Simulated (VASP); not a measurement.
# Ru (P6_3/mmc) in VASP: a series of runs

The runs below take Ru through single point, with PBE.

Everything below comes from runs of VASP 6.6.1. Logs are shortened: lines on timing, memory, paths and dates and some standing lists are left out, and cuts for length are marked.

### 1 The cell of the first run

Symmetry: P6_3/mmc, No. 194, hexagonal system. Conventional cell: a = 2.706 Å, b = 2.706 Å, c = 4.282 Å, α = 90.00°, β = 90.00°, γ = 120.00°. Within 3.5 Å of Ru (site symmetry -6m2) lie 12 Ru at 2.65 to 2.71 Å.

### 2 Single point, PBE

INCAR

```
SYSTEM = Ru
PREC = Accurate ; ENCUT = 500
EDIFF = 1E-6 ; ISMEAR = -1
SIGMA = 0.05 ; LREAL = .FALSE.
LASPH = .TRUE. ; NELM = 120
ALGO = Normal ; ISIF = 2
LWAVE = .FALSE. ; LCHARG = .TRUE.
GGA = PE ; LELF = .TRUE.
LVHAR = .TRUE. ; NBANDS = 21
GGA_COMPAT = .FALSE.
```

KPOINTS

```
Automatic mesh
0
G
  6 6 3
  0 0 0
```

POSCAR

```
Ru
1.0
    2.7057993300      0.0000000000      0.0000000000
   -1.3528996700      2.3432909600      0.0000000000
    0.0000000000      0.0000000000      4.2819000000
Ru
2
Direct
    0.3333333300      0.6666666700      0.2500000000
    0.6666666700      0.3333333300      0.7500000000
```

Potentials or basis: VASP PAW PBE potentials, release 64 (Ru_pv).

Started as:

```bash
$ cat potpaw_PBE.64/Ru_pv/POTCAR > POTCAR
$ mpirun -np 1 vasp_std > vasp.out
```

OUTCAR:

```text
SYSTEM = Ru
   PREC = Accurate
   ENCUT = 500
   EDIFF = 1E-6
   ISMEAR = -1
   LREAL = .FALSE.
   LASPH = .TRUE.
   NELM = 120
   ISIF = 2
   GGA = PE

 ion  position               nearest neighbor table
   1  0.333  0.667  0.250-   2 2.65   2 2.65   2 2.65   2 2.65   2 2.65   2 2.65
   2  0.667  0.333  0.750-   1 2.65   1 2.65   1 2.65   1 2.65   1 2.65   1 2.65

  LATTYP: Found a hexagonal cell.
 ALAT       =     2.7057993300
 C/A-ratio  =     1.5824898589

  Lattice vectors:

 A1 = (   2.7057993300,   0.0000000000,   0.0000000000)
 A2 = (  -1.3528996700,   2.3432909600,   0.0000000000)
 A3 = (   0.0000000000,   0.0000000000,   4.2819000000)

Analysis of symmetry for initial positions (statically):
=====================================================================
 Subroutine PRICEL returns:
 Original cell was already a primitive cell.

 Routine SETGRP: Setting up the symmetry group for a
 hexagonal supercell.

 Subroutine GETGRP returns: Found 24 space group operations
 (whereof 12 operations were pure point group operations)
 out of a pool of 24 trial point group operations.

The static configuration has the point symmetry D_3d.
 The point group associated with its full space group is D_6h.

Analysis of symmetry for dynamics (positions and initial velocities):
=====================================================================
 Subroutine PRICEL returns:
 Original cell was already a primitive cell.

 Routine SETGRP: Setting up the symmetry group for a
 hexagonal supercell.

 Subroutine GETGRP returns: Found 24 space group operations
 (whereof 12 operations were pure point group operations)
 out of a pool of 24 trial point group operations.

The dynamic configuration has the point symmetry D_3d.
 The point group associated with its full space group is D_6h.

 Subroutine INISYM returns: Found 24 space group operations
 (whereof 12 operations are pure point group operations),
 and found     1 'primitive' translations

----------------------------------------------------------------------------------------

                                     Primitive cell

  volume of cell :      27.1493

  direct lattice vectors                    reciprocal lattice vectors
     2.705799330  0.000000000  0.000000000     0.369576557  0.213375125  0.000000000
    -1.352899670  2.343290960  0.000000000     0.000000000  0.426750249  0.000000000
     0.000000000  0.000000000  4.281900000     0.000000000  0.000000000  0.233541185

  length of vectors
     2.705799330  2.705799335  4.281900000     0.426750249  0.426750249  0.233541185

  position of ions in fractional coordinates (direct lattice)
     0.333333330  0.666666670  0.250000000
     0.666666670  0.333333330  0.750000000

  ion indices of the primitive-cell ions
   primitive index   ion index
                 1           1
                 2           2

----------------------------------------------------------------------------------------

 KPOINTS: Automatic mesh

Automatic generation of k-mesh.
 Grid dimensions read from file:
 generate k-points for:    6    6    3

 Generating k-lattice:

  Cartesian coordinates                     Fractional coordinates (reciprocal lattice)
     0.061596093  0.035562521  0.000000000     0.166666667  0.000000000  0.000000000
     0.000000000  0.071125041  0.000000000     0.000000000  0.166666667  0.000000000
     0.000000000  0.000000000  0.077847062     0.000000000  0.000000000  0.333333333

  Length of vectors
     0.071125042  0.071125041  0.077847062

  Shift w.r.t. Gamma in fractional coordinates (k-lattice)
     0.000000000  0.000000000  0.000000000

 Subroutine IBZKPT returns following result:
 ===========================================

 Found     14 irreducible k-points:

 Following reciprocal coordinates:
            Coordinates               Weight
  0.000000  0.000000  0.000000      1.000000
  0.166667  0.000000  0.000000      6.000000
  0.333333  0.000000  0.000000      6.000000
  0.500000  0.000000  0.000000      3.000000
  0.166667  0.166667  0.000000      6.000000
  0.333333  0.166667  0.000000     12.000000
  0.333333  0.333333  0.000000      2.000000
  0.000000  0.000000  0.333333      2.000000
  0.166667  0.000000  0.333333     12.000000
  0.333333  0.000000  0.333333     12.000000
  0.500000  0.000000  0.333333      6.000000
  0.166667  0.166667  0.333333     12.000000
  0.333333  0.166667  0.333333     24.000000
  0.333333  0.333333  0.333333      4.000000
   k-points           NKPTS =     14   k-points in BZ     NKDIM =     14   number of bands    NBANDS=     21
   number of dos      NEDOS =    301   number of ions     NIONS =      2
   total plane-waves  NPLWV =  12800
   dimension x,y,z NGX =    20 NGY =   20 NGZ =   32
   dimension x,y,z NGXF=    40 NGYF=   40 NGZF=   64
   ions per type =               2
   NGX,Y,Z   is equivalent  to a cutoff of  12.29, 12.29, 12.42 a.u.
   NGXF,Y,Z  is equivalent  to a cutoff of  24.58, 24.58, 24.85 a.u.
 SYSTEM =  Ru
   PREC   = accura    normal or accurate (medium, high low for compatibility)
   ISTART =      0    job   : 0-new  1-cont  2-samecut
   ICHARG =      2    charge: 1-file 2-atom 10-const
   ISPIN  =      1    spin polarized calculation?
   LNONCOLLINEAR =      F non collinear calculations
   LSORBIT =      F    spin-orbit coupling
   LASPH  =      T    aspherical Exc in radial PAW
   ENCUT  =  500.0 eV  36.75 Ry    6.06 a.u.   4.93  4.93  7.81*2*pi/ulx,y,z
   NELM   =    120;   NELMIN=  2; NELMDL= -5     # of ELM steps
   EDIFF  = 0.1E-05   stopping-criterion for ELM
   LREAL  =      F    real-space projection
   EDIFFG = 0.1E-04   stopping-criterion for IOM
   NSW    =      0    number of steps for IOM
   IBRION =     -1    ionic relax: 0-MD 1-quasi-New 2-CG
   NFREE  =      0    steps in history (QN), initial steepest desc. (CG)
   ISIF   =      2    stress and relaxation
   ISYM   =      2    0-nonsym 1-usesym 2-fastsym
   POTIM  = 0.5000    time-step for ionic-motion
   TEBEG  =    0.0;   TEEND  =   0.0 temperature during run
   PSTRESS=    0.0 pullay stress
   NELECT =      28.0000    total number of electrons
   NUPDOWN=      -1.0000    fix difference up-down
   EMIN   =  10.00;   EMAX   =-10.00  energy-range for DOS
   EFERMI =   0.00;   METHOD = LEGACY
   ISMEAR =    -1;   SIGMA  =   0.05  broadening in eV -4-tet -1-fermi 0-gaus
   EFERMI_NEDOS =   21; number of points for ismear=-14 and -15
   IALGO  =     38    algorithm
   IMIX   =      4    mixing-type and parameters
     AMIX     =   0.40;   BMIX     =  1.00
     AMIX_MAG =   1.60;   BMIX_MAG =  1.00
  volume/ion in A,a.u.               =      13.57        91.61
  Fermi-wavevector in a.u.,A,eV,Ry     =   1.654022  3.125649 37.222686  2.735790
  Thomas-Fermi vector in A             =   2.742361
   LORBIT       =      0    0 simple, 1 ext, 2 COOP (PROOUT), +10 PAW based schemes
   GGA     = PE    functional components
   LHFCALC =     F    Hartree Fock is set to
   AEXX    =    0.0000 exact exchange contribution
   IVDW    =     0    specifies the selected vdW correction
   LEPSILON=     F    determine dielectric tensor
   LRPA    =     F    only Hartree local field effects (RPA)
 non-spin polarized calculation
  energy-cutoff  :      500.00
  volume of cell :       27.15
 maximum number of plane-waves:       699
 NGX is ok and might be reduce to    20

 number of electron      28.0000008 magnetization

 Free energy of the ion-electron system (eV)
  ---------------------------------------------------
  ext. energy  EPLUGINS =         0.00000000
  ---------------------------------------------------
  free energy    TOTEN  =       -18.38941585 eV

  energy without entropy =      -18.37877501  energy(sigma->0) =      -18.38409543

 E-fermi :  12.7944     XC(G=0): -14.1232

 val. band max:       12.7371920994   @ k =   0.1667   0.1667   0.0000
 cond. band min:      12.8819879133   @ k =   0.1667   0.0000   0.3333
 fundamental gap:      0.1447958139
 Fermi energy:        12.7943954853

 k-point     1 :       0.0000    0.0000    0.0000
  band No.  band energies     occupation
      1     -30.8113      2.00000
      2     -29.8894      2.00000
      3     -29.8894      2.00000
      4     -29.7194      2.00000
      5     -29.7194      2.00000
      6     -29.6682      2.00000
[... 13 lines left out ...]
     20      23.2335      0.00000
     21      23.2648      0.00000

 k-point     2 :       0.1667    0.0000    0.0000
  band No.  band energies     occupation
      1     -30.7201      2.00000
      2     -30.0763      2.00000
      3     -29.9510      2.00000
      4     -29.9114      2.00000
      5     -29.7464      2.00000
      6     -29.7122      2.00000
[... 13 lines left out ...]
     20      23.2334      0.00000
     21      23.2461      0.00000

 k-point     3 :       0.3333    0.0000    0.0000
  band No.  band energies     occupation
      1     -30.4970      2.00000
      2     -30.4499      2.00000
      3     -30.2734      2.00000
      4     -30.0658      2.00000
      5     -29.8403      2.00000
      6     -29.8067      2.00000
[... 13 lines left out ...]
     20      23.2327      0.00000
     21      23.2344      0.00000

 k-point     4 :       0.5000    0.0000    0.0000
  band No.  band energies     occupation
      1     -30.6357      2.00000
      2     -30.4451      2.00000
      3     -30.3300      2.00000
      4     -30.1205      2.00000
      5     -29.9594      2.00000
      6     -29.8387      2.00000
[... 13 lines left out ...]
     20      23.2326      0.00000
     21      23.9256      0.00000

 k-point     5 :       0.1667    0.1667    0.0000
  band No.  band energies     occupation
      1     -30.5610      2.00000
      2     -30.2741      2.00000
      3     -30.2506      2.00000
      4     -30.0027      2.00000
      5     -29.8465      2.00000
      6     -29.8002      2.00000
[... 13 lines left out ...]
     20      23.2334      0.00000
     21      23.2405      0.00000

 k-point     6 :       0.3333    0.1667    0.0000
  band No.  band energies     occupation
      1     -30.5392      2.00000
      2     -30.3834      2.00000
      3     -30.3329      2.00000
      4     -30.1802      2.00000
      5     -29.9564      2.00000
      6     -29.9481      2.00000
[... 13 lines left out ...]
     20      23.2326      0.00000
     21      24.0573      0.00000

 k-point     7 :       0.3333    0.3333    0.0000
  band No.  band energies     occupation
      1     -30.4986      2.00000
      2     -30.3251      2.00000
      3     -30.3251      2.00000
      4     -30.1349      2.00000
      5     -30.1325      2.00000
      6     -30.1325      2.00000
[... 13 lines left out ...]
     20      23.2336      0.00000
     21      23.2336      0.00000

 k-point     8 :       0.0000    0.0000    0.3333
  band No.  band energies     occupation
      1     -30.5371      2.00000
      2     -29.9662      2.00000
      3     -29.8472      2.00000
      4     -29.8472      2.00000
      5     -29.7622      2.00000
      6     -29.7622      2.00000
[... 13 lines left out ...]
     20      23.2333      0.00000
     21      26.9928      0.00000

 k-point     9 :       0.1667    0.0000    0.3333
  band No.  band energies     occupation
      1     -30.5186      2.00000
      2     -30.1130      2.00000
      3     -29.9883      2.00000
      4     -29.9003      2.00000
      5     -29.8147      2.00000
      6     -29.7980      2.00000
[... 13 lines left out ...]
     20      23.2333      0.00000
     21      26.9647      0.00000

 k-point    10 :       0.3333    0.0000    0.3333
  band No.  band energies     occupation
      1     -30.6109      2.00000
      2     -30.4584      2.00000
      3     -30.1182      2.00000
      4     -30.0019      2.00000
      5     -29.8723      2.00000
      6     -29.8693      2.00000
[... 13 lines left out ...]
     20      23.2332      0.00000
     21      25.3234      0.00000

 k-point    11 :       0.5000    0.0000    0.3333
  band No.  band energies     occupation
      1     -30.7378      2.00000
      2     -30.6268      2.00000
      3     -30.0816      2.00000
      4     -30.0511      2.00000
      5     -29.9117      2.00000
      6     -29.9102      2.00000
[... 13 lines left out ...]
     20      23.2277      0.00000
     21      23.4602      0.00000

 k-point    12 :       0.1667    0.1667    0.3333
  band No.  band energies     occupation
      1     -30.5415      2.00000
      2     -30.3550      2.00000
      3     -30.0856      2.00000
      4     -30.0332      2.00000
      5     -29.8987      2.00000
      6     -29.8234      2.00000
[... 13 lines left out ...]
     20      23.2332      0.00000
     21      26.9499      0.00000

 k-point    13 :       0.3333    0.1667    0.3333
  band No.  band energies     occupation
      1     -30.6448      2.00000
      2     -30.5568      2.00000
      3     -30.2087      2.00000
      4     -30.0771      2.00000
      5     -29.9827      2.00000
      6     -29.8602      2.00000
[... 13 lines left out ...]
     20      23.2326      0.00000
     21      23.7394      0.00000

 k-point    14 :       0.3333    0.3333    0.3333
  band No.  band energies     occupation
      1     -30.5349      2.00000
      2     -30.5349      2.00000
      3     -30.4095      2.00000
      4     -30.2277      2.00000
      5     -29.9141      2.00000
      6     -29.9141      2.00000
[... 13 lines left out ...]
     20      23.2323      0.00000
     21      23.2323      0.00000

------------------------ aborting loop because EDIFF is reached ----------------------------------------

  FORCE on cell =-STRESS in cart. coord.  units (eV):
  Direction    XX          YY          ZZ          XY          YZ          ZX
  --------------------------------------------------------------------------------------
  -------------------------------------------------------------------------------------
  Total        1.1822523      1.1822523      0.3077908     -0.0000000      0.0000000      0.0000000
  in kB       69.7689888     69.7689889     18.1638511     -0.0000001      0.0000000      0.0000000
  external PRESSURE =      52.5672763 kB  Pullay stress =       0.0000000 kB

 VOLUME and BASIS-vectors are now :
 -----------------------------------------------------------------------------
  energy-cutoff  :      500.00
  volume of cell :       27.15
      direct lattice vectors                 reciprocal lattice vectors
     2.705799330  0.000000000  0.000000000     0.369576557  0.213375125  0.000000000
    -1.352899670  2.343290960  0.000000000     0.000000000  0.426750249  0.000000000
     0.000000000  0.000000000  4.281900000     0.000000000  0.000000000  0.233541185

 POSITION                                       TOTAL-FORCE (eV/Angst)
 -----------------------------------------------------------------------------------
     -0.00000      1.56219      1.07048         0.000000     -0.000000      0.000000
      1.35290      0.78110      3.21143        -0.000000      0.000000      0.000000
 -----------------------------------------------------------------------------------
    total drift:                               -0.000004      0.000003     -0.000000

  FREE ENERGIE OF THE ION-ELECTRON SYSTEM (eV)
  ---------------------------------------------------
  free  energy   TOTEN  =       -18.3894158455 eV

  energy  without entropy=      -18.3787750105  energy(sigma->0) =      -18.38409543
```

Wall time 6.8 s (1 thread of Intel Xeon 8481C, shared host); peak memory 0.13 GiB.

What came out:

```yaml
Free_energy: -18.3894 eV
Pressure: 5.3 GPa
Band_gap_on_the_k_mesh: zero (bands 14 and 15 overlap by 2.98 eV)
```

Levels at points of the mesh, in eV from the Fermi level:
```tsv
k point	band 11	band 12	band 13	band 14	band 15	band 16	band 17	band 18
(0.00, 0.00, 0.00)	-2.38	-1.88	-1.88	-1.34	-1.34	1.23	1.23	1.35
(0.50, 0.00, 0.00)	-2.03	-1.75	-1.48	1.46	1.88	1.96	4.10	6.17
```

Caveat: the k points lie up to 0.49 Å⁻¹ apart, too coarse for converged energies and pressures of a metal.

(Continued in part 2 of 2.)

The gap in the log of VASP goes by the Fermi energy; the results here count the filled bands.